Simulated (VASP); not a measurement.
Here is a VASP 6.6.1 calculation.

File INCAR:

```
SYSTEM = RbBr
ALGO     = Normal         ! electronic algorithm
EDIFF    = 1E-6           ! SCF threshold, eV
ENCUT    = 500            ! plane-wave cutoff, eV
GGA      = PE             ! functional
GGA_COMPAT= .FALSE.      
ISIF     = 2              ! what is computed and relaxed
ISMEAR   = 0              ! smearing method
LASPH    = .TRUE.         ! aspherical terms in the spheres
LCHARG   = .FALSE.        ! write CHGCAR
LREAL    = .FALSE.        ! projectors in reciprocal space
LWAVE    = .FALSE.        ! write WAVECAR
NBANDS   = 15             ! bands
NELM     = 120            ! most SCF steps
PREC     = Accurate       ! precision mode
SIGMA    = 0.05           ! smearing width, eV
```

Contents of KPOINTS:

```
k-points
0
G
  8 8 8
  0 0 0
```

POSCAR

```
RbBr
1.0
    0.0000000000      3.5083427458      3.5083427458
    3.5083427458      0.0000000000      3.5083427458
    3.5083427458      3.5083427458      0.0000000000
Rb Br
1 1
Direct
    0.5000000000      0.5000000000      0.5000000000
    0.0000000000      0.0000000000      0.0000000000
```

Potentials or basis: VASP PAW PBE potentials, release 64 (Rb_sv, Br).

Command:

```sh
$ cat potpaw_PBE.64/Rb_sv/POTCAR potpaw_PBE.64/Br/POTCAR > POTCAR
$ mpirun -np 1 vasp_std > vasp.out
```

**Question.** Estimate the pressure.

**Answer.** 0.0 GPa.

**Question.** Estimate the band gap on the k mesh.

**Answer.** 4.19 eV.

A k mesh can miss the band edges.

Cost: the PBE single point behind this (2 atoms in its input) needed 55 s of wall time on one MPI rank of Intel Xeon 8259CL. The host was shared with other jobs.
